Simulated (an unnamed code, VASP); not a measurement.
Two plane-wave programs on TiO2

```
Ti O
1.0
     4.77956    0.00000    0.00000
     0.00000    4.77956    0.00000
     0.00000    0.00000    3.09630
Ti O
2 4
Direct
  0.50000 0.50000 0.00000
  0.00000 0.00000 0.50000
  0.69037 0.69037 0.50000
  0.80963 0.19037 0.00000
  0.19037 0.80963 0.00000
  0.30963 0.30963 0.50000
```

Change from the starting cell: equal strain along all axes, cell held, atoms relaxed: +3.0 %.

Alike in both runs: functional PBE; k mesh 6 × 6 × 10; occupations gaussian, width 0.02 eV; no spin polarisation; Hubbard terms Ti d U = 4.0 eV.

The unnamed code relaxed the structure, and its values are those at the end. VASP's run is a single point on that final structure, the one shown.

|  | VASP | unnamed code |
| --- | --- | --- |
| version | VASP 6.6.1 | unnamed code |
| potentials or method | VASP PAW PBE potentials, release 64 (Ti_sv, O) | scalar-relativistic, plane waves, PAW |
| plane-wave cutoff (eV) | 520 | 420 |
| valence electrons in the cell | 48 | 48 |

```tsv
	VASP	unnamed code	unnamed code less VASP
gap on the k mesh at the Fermi level (eV)	2.19	2.15	-0.035
least direct gap on the mesh (eV)	2.20	2.18	-0.015
pressure (GPa)	-12.3	-15.2	-2.88
rms of the force components (eV/Å)	0.081	0.002	-0.0793
```

The programs project onto different local orbitals, so the same U acts differently, and such runs can settle in different states. The unnamed code's warnings: stress scf threshold loose.

Cost of the runs:

- unnamed code: 29 s of wall time on 1 thread of an Arm Neoverse V2, started by `dft run input.yaml --threads 1 --pin off --max-ram 2560MiB --backend cpu --events-out ev --progress --plain --runs-dir out`.

Each time is that of a single run on a shared host, so it is rough. The unnamed code's time covers its whole relaxation, of 4 steps. The unnamed code was a development build. These times show the scale of the cost.
